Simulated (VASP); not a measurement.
# KC3 (Fm-3m) in VASP: single point with PBE

Aim: the single point of KC3 with PBE.

Program: VASP 6.6.1. These are calculated values, not measurements. Logs are shortened: lines on timing, memory, paths and dates and some standing lists are left out, and cuts for length are marked.

## Step 1: The cell of the first run

The structure is cubic, space group Fm-3m (No. 225). The conventional cell has a = 5.807 Å, b = 5.807 Å, c = 5.807 Å, α = 90.00°, β = 90.00°, γ = 90.00°. Within 3.3 Å of K (site symmetry m-3m) lie 14 C at 2.51 to 2.90 Å. Within 3.3 Å of C (site symmetry m-3m) lie 8 C at 2.51 Å and 6 K at 2.90 Å. Within 3.3 Å of C (site symmetry -43m) lie 4 K at 2.51 Å and 10 C at 2.51 to 2.90 Å.

## Step 2: Single point, PBE

Contents of INCAR:

```
SYSTEM = KC3
  PREC = Accurate
  ENCUT = 600
  EDIFF = 1E-6
  ISMEAR = 0
  SIGMA = 0.1
  LREAL = .False.
  LASPH = .True.
  NELM = 120
  ALGO = Normal
  ISIF = 2
  LWAVE = .False.
  LCHARG = .False.
  GGA = PE
  NBANDS = 31
  GGA_COMPAT = .False.
```

Contents of KPOINTS:

```
Automatic mesh
0
Gamma
  6 6 6
  0 0 0
```

Contents of POSCAR:

```
KC3
1.0
    0.0000000000     -2.9035844272     -2.9035844272
   -2.9035844272      0.0000000000     -2.9035844272
    2.9035844272      2.9035844272     -5.8071688544
K C
2 6
Direct
    1.0000000000      1.0000000000      0.0000000000
    0.5000000000      0.5000000000      0.5000000000
    0.2500000000      0.2500000000      0.2500000000
    0.7500000000      0.7500000000      0.7500000000
    0.6250000000      0.6250000000      0.1250000000
    0.1250000000      0.1250000000      0.6250000000
    0.8750000000      0.8750000000      0.3750000000
    0.3750000000      0.3750000000      0.8750000000
```

Potentials or basis: VASP PAW PBE potentials, release 64 (K_sv, C).

The run is started by

```
cat potpaw_PBE.64/K_sv/POTCAR potpaw_PBE.64/C/POTCAR > POTCAR
mpirun -np 1 vasp_std > vasp.out
```

OUTCAR:

```text
SYSTEM = KC3
   PREC = Accurate
   ENCUT = 600
   EDIFF = 1E-6
   ISMEAR = 0
   LREAL = .False.
   LASPH = .True.
   NELM = 120
   ISIF = 2
   GGA = PE

 ion  position               nearest neighbor table
   1  0.000  0.000  0.000-   5 2.51   5 2.51   5 2.51   6 2.51   7 2.51   8 2.51   8 2.51   8 2.51
                             3 2.90   4 2.90   3 2.90   4 2.90   3 2.90   4 2.90
   2  0.500  0.500  0.500-   6 2.51   6 2.51   5 2.51   6 2.51   7 2.51   8 2.51   7 2.51   7 2.51
                             3 2.90   4 2.90   4 2.90   3 2.90   4 2.90   3 2.90
   3  0.250  0.250  0.250-   1 2.90   1 2.90   1 2.90   2 2.90   2 2.90   2 2.90
   4  0.750  0.750  0.750-   2 2.90   2 2.90   1 2.90   2 2.90   1 2.90   1 2.90
   5  0.625  0.625  0.125-   1 2.51   2 2.51   1 2.51   1 2.51
   6  0.125  0.125  0.625-   1 2.51   2 2.51   2 2.51   2 2.51
   7  0.875  0.875  0.375-   2 2.51   2 2.51   1 2.51   2 2.51
   8  0.375  0.375  0.875-   1 2.51   1 2.51   1 2.51   2 2.51

  LATTYP: Found a trigonal (rhomboedric) cell.
 ALAT       =     7.1123002717
 COS(alpha) =     0.8333333333

  Lattice vectors:

 A1 = (   2.9035844272,   5.8071688544,  -2.9035844272)
 A2 = (   5.8071688544,   2.9035844272,  -2.9035844272)
 A3 = (   2.9035844272,   2.9035844272,  -5.8071688544)

Analysis of symmetry for initial positions (statically):
=====================================================================
 Subroutine PRICEL returns following result:

  LATTYP: Found a face centered cubic cell.
 ALAT       =     5.8071688544

  Lattice vectors:

 A1 = (   0.0000000000,  -2.9035844272,   2.9035844272)
 A2 = (   2.9035844272,  -2.9035844272,   0.0000000000)
 A3 = (   2.9035844272,   0.0000000000,   2.9035844272)

   2 primitive cells build up your supercell.

 Routine SETGRP: Setting up the symmetry group for a
 trigonal (rhombohedral) supercell.

 Subroutine GETGRP returns: Found 12 space group operations
 (whereof 12 operations were pure point group operations)
 out of a pool of 12 trial point group operations.

The static configuration has the point symmetry D_3d.

Analysis of symmetry for dynamics (positions and initial velocities):
=====================================================================
 Subroutine PRICEL returns following result:

  LATTYP: Found a face centered cubic cell.
 ALAT       =     5.8071688544

  Lattice vectors:

 A1 = (   0.0000000000,  -2.9035844272,   2.9035844272)
 A2 = (   2.9035844272,  -2.9035844272,   0.0000000000)
 A3 = (   2.9035844272,   0.0000000000,   2.9035844272)

   2 primitive cells build up your supercell.

 Routine SETGRP: Setting up the symmetry group for a
 trigonal (rhombohedral) supercell.

 Subroutine GETGRP returns: Found 12 space group operations
 (whereof 12 operations were pure point group operations)
 out of a pool of 12 trial point group operations.

The dynamic configuration has the point symmetry D_3d.

 Subroutine INISYM returns: Found 12 space group operations
 (whereof 12 operations are pure point group operations),
 and found     2 'primitive' translations

----------------------------------------------------------------------------------------

                                     Primitive cell

  volume of cell :      48.9591

  direct lattice vectors                    reciprocal lattice vectors
     0.000000000 -2.903584427  2.903584427    -0.172200951 -0.172200951  0.172200951
     2.903584427 -2.903584427  0.000000000     0.172200951 -0.172200951 -0.172200951
     2.903584427  0.000000000  2.903584427     0.172200951  0.172200951  0.172200951

  length of vectors
     4.106288476  4.106288476  4.106288476     0.298260796  0.298260796  0.298260796

  position of ions in fractional coordinates (direct lattice)
     0.000000000  0.000000000  0.000000000
     0.500000000  0.500000000  0.500000000
     0.750000000  0.750000000  0.750000000
     0.250000000  0.250000000  0.250000000

  ion indices of the primitive-cell ions
   primitive index   ion index
                 1           1
                 2           3
                 3           6
                 4           7

----------------------------------------------------------------------------------------

 KPOINTS: Automatic mesh

Automatic generation of k-mesh.
 Grid dimensions read from file:
 generate k-points for:    6    6    6

 Generating k-lattice:

  Cartesian coordinates                     Fractional coordinates (reciprocal lattice)
     0.014350079 -0.043050238 -0.014350079     0.166666667  0.000000000  0.000000000
    -0.043050238  0.014350079 -0.014350079     0.000000000  0.166666667  0.000000000
     0.014350079  0.014350079 -0.014350079     0.000000000  0.000000000  0.166666667

  Length of vectors
     0.047593829  0.047593829  0.024855066

  Shift w.r.t. Gamma in fractional coordinates (k-lattice)
     0.000000000  0.000000000  0.000000000

 Subroutine IBZKPT returns following result:
 ===========================================

 Found     32 irreducible k-points:

 Following reciprocal coordinates:
            Coordinates               Weight
  0.000000  0.000000  0.000000      1.000000
  0.166667  0.000000 -0.000000      6.000000
  0.333333  0.000000 -0.000000      6.000000
  0.500000  0.000000  0.000000      3.000000
  0.166667  0.166667 -0.000000      6.000000
  0.333333  0.166667 -0.000000     12.000000
[... 16 lines left out ...]
 -0.166667  0.500000  0.166667     12.000000
 -0.333333 -0.333333  0.166667      6.000000
 [... further k-points ...]
   k-points           NKPTS =     32   k-points in BZ     NKDIM =     32   number of bands    NBANDS=     31
   number of dos      NEDOS =    301   number of ions     NIONS =      8
   total plane-waves  NPLWV =  77760
   dimension x,y,z NGX =    36 NGY =   36 NGZ =   60
   dimension x,y,z NGXF=    72 NGYF=   72 NGZF=  120
   ions per type =               2   6
   NGX,Y,Z   is equivalent  to a cutoff of  14.57, 14.57, 14.02 a.u.
   NGXF,Y,Z  is equivalent  to a cutoff of  29.15, 29.15, 28.05 a.u.
 SYSTEM =  KC3
   PREC   = accura    normal or accurate (medium, high low for compatibility)
   ISTART =      0    job   : 0-new  1-cont  2-samecut
   ICHARG =      2    charge: 1-file 2-atom 10-const
   ISPIN  =      1    spin polarized calculation?
   LNONCOLLINEAR =      F non collinear calculations
   LSORBIT =      F    spin-orbit coupling
   LASPH  =      T    aspherical Exc in radial PAW
   ENCUT  =  600.0 eV  44.10 Ry    6.64 a.u.   8.20  8.20 14.21*2*pi/ulx,y,z
   NELM   =    120;   NELMIN=  2; NELMDL= -5     # of ELM steps
   EDIFF  = 0.1E-05   stopping-criterion for ELM
   LREAL  =      F    real-space projection
   EDIFFG = 0.1E-04   stopping-criterion for IOM
   NSW    =      0    number of steps for IOM
   IBRION =     -1    ionic relax: 0-MD 1-quasi-New 2-CG
   NFREE  =      0    steps in history (QN), initial steepest desc. (CG)
   ISIF   =      2    stress and relaxation
   ISYM   =      2    0-nonsym 1-usesym 2-fastsym
   POTIM  = 0.5000    time-step for ionic-motion
   TEBEG  =    0.0;   TEEND  =   0.0 temperature during run
   PSTRESS=    0.0 pullay stress
   NELECT =      42.0000    total number of electrons
   NUPDOWN=      -1.0000    fix difference up-down
   EMIN   =  10.00;   EMAX   =-10.00  energy-range for DOS
   EFERMI =   0.00;   METHOD = LEGACY
   ISMEAR =     0;   SIGMA  =   0.10  broadening in eV -4-tet -1-fermi 0-gaus
   EFERMI_NEDOS =   21; number of points for ismear=-14 and -15
   IALGO  =     38    algorithm
   IMIX   =      4    mixing-type and parameters
     AMIX     =   0.40;   BMIX     =  1.00
     AMIX_MAG =   1.60;   BMIX_MAG =  1.00
  volume/ion in A,a.u.               =      12.24        82.60
  Fermi-wavevector in a.u.,A,eV,Ry     =   1.234630  2.333112 20.739512  1.524311
  Thomas-Fermi vector in A             =   2.369312
   LORBIT       =      0    0 simple, 1 ext, 2 COOP (PROOUT), +10 PAW based schemes
   GGA     = PE    functional components
   LHFCALC =     F    Hartree Fock is set to
   AEXX    =    0.0000 exact exchange contribution
   IVDW    =     0    specifies the selected vdW correction
   LEPSILON=     F    determine dielectric tensor
   LRPA    =     F    only Hartree local field effects (RPA)
 non-spin polarized calculation
 Gauss-broadening in eV      SIGMA  =   0.10
  energy-cutoff  :      600.00
  volume of cell :       97.92
 maximum number of plane-waves:      3288
 NGX is ok and might be reduce to    36

 number of electron      41.9999998 magnetization

 Free energy of the ion-electron system (eV)
  ---------------------------------------------------
  ext. energy  EPLUGINS =         0.00000000
  ---------------------------------------------------
  free energy    TOTEN  =       -26.35898876 eV

  energy without entropy =      -26.34063673  energy(sigma->0) =      -26.34981275

 E-fermi :   2.8918     XC(G=0): -10.8243

 val. band max:        2.8768058120   @ k =   0.1667   0.0000  -0.0000
 cond. band min:       2.9109825143   @ k =   0.0000   0.0000   0.1667
 fundamental gap:      0.0341767023
 Fermi energy:         2.8917864748

 k-point     1 :       0.0000    0.0000    0.0000
  band No.  band energies     occupation
      1     -25.5510      2.00000
      2     -25.4876      2.00000
      3     -10.8160      2.00000
      4      -9.3509      2.00000
      5      -9.2537      2.00000
      6      -9.2537      2.00000
[... 23 lines left out ...]
     30       5.9600      0.00000
     31       5.9611      0.00000

 k-point     2 :       0.1667    0.0000   -0.0000
  band No.  band energies     occupation
      1     -25.5363      2.00000
      2     -25.4815      2.00000
      3     -10.6544      2.00000
      4     -10.0567      2.00000
      5      -9.6264      2.00000
      6      -9.2902      2.00000
[... 23 lines left out ...]
     30       5.7987      0.00000
     31       5.8586      0.00000

 k-point     3 :       0.3333    0.0000   -0.0000
  band No.  band energies     occupation
      1     -25.5038      2.00000
      2     -25.4724      2.00000
      3     -10.5017      2.00000
      4     -10.2515      2.00000
      5     -10.1828      2.00000
      6      -9.3657      2.00000
[... 23 lines left out ...]
     30       5.7834      0.00000
     31       5.9508      0.00000

 k-point     4 :       0.5000    0.0000    0.0000
  band No.  band energies     occupation
      1     -25.4776      2.00000
      2     -25.4776      2.00000
      3     -10.5423      2.00000
      4     -10.5423      2.00000
      5      -9.7310      2.00000
      6      -9.7310      2.00000
[... 23 lines left out ...]
     30       5.6934      0.00000
     31       5.9774      0.00000

 k-point     5 :       0.1667    0.1667   -0.0000
  band No.  band energies     occupation
      1     -25.5353      2.00000
      2     -25.4826      2.00000
      3     -10.6571      2.00000
      4     -10.1064      2.00000
      5      -9.5723      2.00000
      6      -9.3115      2.00000
[... 23 lines left out ...]
     30       5.8459      0.00000
     31       5.8468      0.00000
[... 542 lines left out ...]
     30       6.0169      0.00000
     31       6.0862      0.00000

 k-point    22 :      -0.3333    0.5000    0.1667
  band No.  band energies     occupation
      1     -25.4826      2.00000
      2     -25.4726      2.00000
      3     -10.6573      2.00000
      4     -10.5349      2.00000
      5      -9.6979      2.00000
      6      -9.5723      2.00000
[... 23 lines left out ...]
     30       5.9224      0.00000
     31       5.9686      0.00000

 k-point    23 :      -0.1667    0.5000    0.1667
  band No.  band energies     occupation
      1     -25.4778      2.00000
      2     -25.4775      2.00000
      3     -10.5575      2.00000
      4     -10.5323      2.00000
      5      -9.7615      2.00000
      6      -9.6494      2.00000
[... 23 lines left out ...]
     30       5.8514      0.00000
     31       5.9619      0.00000

 k-point    24 :      -0.3333   -0.3333    0.1667
  band No.  band energies     occupation
      1     -25.4969      2.00000
      2     -25.4793      2.00000
      3     -10.6646      2.00000
      4     -10.5824      2.00000
      5      -9.4903      2.00000
      6      -9.4231      2.00000
[... 23 lines left out ...]
     30       5.7755      0.00000
     31       5.7954      0.00000

 [... further k-points ...]

------------------------ aborting loop because EDIFF is reached ----------------------------------------

  FORCE on cell =-STRESS in cart. coord.  units (eV):
  Direction    XX          YY          ZZ          XY          YZ          ZX
  --------------------------------------------------------------------------------------
  -------------------------------------------------------------------------------------
  Total        0.4729563      0.4729563      0.4729563     -0.0022495      0.0022495      0.0022495
  in kB        7.7387032      7.7387032      7.7387032     -0.0368066      0.0368066      0.0368066
  external PRESSURE =       7.7387032 kB  Pullay stress =       0.0000000 kB

 VOLUME and BASIS-vectors are now :
 -----------------------------------------------------------------------------
  energy-cutoff  :      600.00
  volume of cell :       97.92
      direct lattice vectors                 reciprocal lattice vectors
     0.000000000 -2.903584427 -2.903584427     0.086100476 -0.258301427 -0.086100476
    -2.903584427  0.000000000 -2.903584427    -0.258301427  0.086100476 -0.086100476
     2.903584427  2.903584427 -5.807168854     0.086100476  0.086100476 -0.086100476

 POSITION                                       TOTAL-FORCE (eV/Angst)
 -----------------------------------------------------------------------------------
      0.00000      0.00000      0.00000        -0.000000      0.000000      0.000000
      0.00000      0.00000     -5.80717         0.000000      0.000000      0.000000
      0.00000      0.00000     -2.90358         0.000000      0.000000      0.000000
      0.00000      0.00000     -8.71075         0.000000      0.000000      0.000000
     -1.45179     -1.45179     -4.35538        -0.000352     -0.000352      0.000352
      1.45179      1.45179     -4.35538        -0.000352     -0.000352      0.000352
     -1.45179     -1.45179     -7.25896         0.000352      0.000352     -0.000352
      1.45179      1.45179     -7.25896         0.000352      0.000352     -0.000352
 -----------------------------------------------------------------------------------
    total drift:                                0.000000     -0.000000      0.000000

  FREE ENERGIE OF THE ION-ELECTRON SYSTEM (eV)
  ---------------------------------------------------
  free  energy   TOTEN  =       -26.3589887606 eV

  energy  without entropy=      -26.3406367345  energy(sigma->0) =      -26.34981275
```

Run time: 1.9 min. Hardware: 1 thread of Intel Xeon Platinum 8259CL at 2.50GHz (Skylake/Cascade Lake), shared host; peak memory 0.31 GiB.

What came out:

| Property | Result |
| --- | --- |
| Free energy | -26.3590 eV |
| Pressure | 0.8 GPa |
| Band gap on the k mesh | zero (bands 21 and 22 overlap by 1.55 eV) |

The gap in the log of VASP goes by the Fermi energy; the results here count the filled bands.